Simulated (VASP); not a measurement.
CaF2, 3 atoms in the cell. Symmetry: Fm-3m, No. 225, cubic system. The conventional cell has a = 5.439 Å, b = 5.439 Å, c = 5.439 Å, α = 90.00°, β = 90.00°, γ = 90.00°. Within 3.1 Å of Ca (site symmetry m-3m) lie 8 F at 2.36 Å. F (site symmetry -43m) has 4 Ca at 2.36 Å and 6 F at 2.72 Å within 3.1 Å. 

```yaml
Program: VASP 6.6.1
Task: G0W0 quasiparticle levels
Functional: PBEsol
Potentials_or_basis: VASP PAW PBE potentials, release 64 (Ca_sv_GW, F_GW)
Cutoff: 500 eV
k_mesh: 4 × 4 × 4
Occupations: gaussian, width 0.01 eV
Spin: no spin polarisation
Dipole_correction: no
GW_scheme: G0W0
GW_iterations: 1
Cutoff_of_the_response_function: 60
Frequency_points: 48
Empty_bands: 105
Further_INCAR_settings: ALGO = EVGW0; EDIFF = 1e-08; NBANDS = 117
```

Potentials or basis: VASP PAW PBE potentials, release 64 (Ca_sv_GW, F_GW).

Command:

```console
$ cat potpaw_PBE.64/Ca_sv_GW/POTCAR potpaw_PBE.64/F_GW/POTCAR > POTCAR
$ cp INCAR.step1 INCAR
$ mpirun -np 1 vasp_std > vasp.out
$ cp INCAR.step2 INCAR
$ mpirun -np 1 vasp_std > vasp.out
$ cp INCAR.step3 INCAR
$ mpirun -np 1 vasp_std > vasp.out
```

Hardware: 1 thread of AMD EPYC 7R13 Processor (Zen 3), on a shared host.

**Question.** Estimate the wall time of this run.

**Answer.** Wall time 2.2 min on 1 thread of AMD EPYC 7R13 Processor (Zen 3), on a shared host, peak memory 0.34 GiB. Counts: k points 8.
